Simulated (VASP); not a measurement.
Wanted: the native input for a VASP 6.6.1 run.

```
Task                   : single point
Functional             : PBE
Dispersion             : D3(BJ)
Potentials or basis    : VASP PAW PBE potentials, release 64 (In_d, As)
Cutoff                 : 400 eV
k mesh                 : 6 × 6 × 1
Occupations            : gaussian, width 0.05 eV
Spin                   : no spin polarisation
Dipole correction      : yes
Further INCAR settings : ALGO = Normal; EDIFF = 1e-06; NBANDS = 26; NELMDL = -8
```

The structure of InAs lies in POSCAR:

```
InAs
1.0
    4.3353559979      0.0000000000      0.0000000000
   -2.1676779990      3.7545284287      0.0000000000
    0.0000000000      0.0000000000     18.8390615430
In As
2 2
Direct
    0.3333333333      0.6666666667      0.2744048986
    0.8888888889      0.1111111111      0.5201459489
    0.6666666667      0.3333333333      0.2388654015
    1.2222222222     -0.2222222222      0.4846064519
```

This cell differs from its parent crystal: layers slid over each other.

One way to write it, as run:

INCAR

```
  PREC = Accurate
  ENCUT = 400
  EDIFF = 1E-6
  ISMEAR = 0
  SIGMA = 0.05
  LREAL = F
  LASPH = T
  NELM = 120
  ALGO = Normal
  ISIF = 2
  LWAVE = F
  LCHARG = F
  LDIPOL = T
  IDIPOL = 3
  DIPOL = 0.5 0.5 0.380
  GGA = PE
  IVDW = 12
  NBANDS = 26
  GGA_COMPAT = F
  NELMDL = -8
```

KPOINTS

```
Automatic mesh
0
Gamma
  6 6 1
```

Potentials or basis: VASP PAW PBE potentials, release 64 (In_d, As).

Command:

```bash
$ cat potpaw_PBE.64/In_d/POTCAR potpaw_PBE.64/As/POTCAR > POTCAR
$ mpirun -np 1 vasp_std > vasp.out
```

Results of the run:

```yaml
Largest_force: 0.231 eV/Å
Band_gap_on_the_k_mesh: 0.07 eV
Dispersion_energy_per_atom: -0.177 eV
```

Caveat: the cell differs from its parent crystal (layers slid over each other); semilocal functionals underestimate gaps, and a narrow one can read as zero; spin-orbit coupling is left out, which moves the levels of the heavy elements.

Run time: 3.2 min on 1 thread of Intel(R) Xeon(R) Processor (Emerald Rapids), on a shared host, peak memory 0.33 GiB.
